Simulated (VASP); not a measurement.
A run of VASP 6.6.1 is set up as follows.

The input INCAR:

```
  PREC = Accurate
  ENCUT = 500
  EDIFF = 1E-6
  ISMEAR = -5
  SIGMA = 0.05
  LREAL = F
  LASPH = T
  NELM = 200
  ALGO = Normal
  ISIF = 2
  LWAVE = F
  LCHARG = T
  LMAXMIX = 4
  LDAU = T
  LDAUTYPE = 2
  LDAUL = 2
  LDAUU = 3
  LDAUJ = 0
  LDAUPRINT = 1
  GGA = PE
  IVDW = 12
  LELF = T
  LVHAR = T
  NBANDS = 12
  GGA_COMPAT = F
```

File KPOINTS:

```
Automatic mesh
0
Gamma
  10 10 10
```

POSCAR

```
Sc
1.0
   -1.9172054850      1.9172054850      1.7176030000
    1.9172054850     -1.9172054850      1.7176030000
    1.9172054850      1.9172054850     -1.7176030000
Sc
1
Direct
    0.0000000000      0.0000000000      0.0000000000
```

Potentials or basis: VASP PAW PBE potentials, release 64 (Sc_sv).

Command:

```sh
$ cat potpaw_PBE.64/Sc_sv/POTCAR > POTCAR
$ mpirun -np 1 vasp_std > vasp.out
```

(1) What does it give for the band gap on the k mesh?

(2) What does it give for the dispersion energy per atom?

(3) Estimate the pressure.

Results:

(1) zero (an odd number of electrons rules out a gap without spin polarisation).

(2) -0.378 eV.

(3) 1.6 GPa.

Caveat: U without spin polarisation on a metal has little footing; the U is typed as a test and isn't derived for this compound; tetrahedron occupations give inexact forces and stress in metals.

Run time: the PBE+D3(BJ)+U single point behind this took 22 s of wall time on one MPI rank of AMD EPYC 7R13 (Zen 3). The host was shared with other jobs.
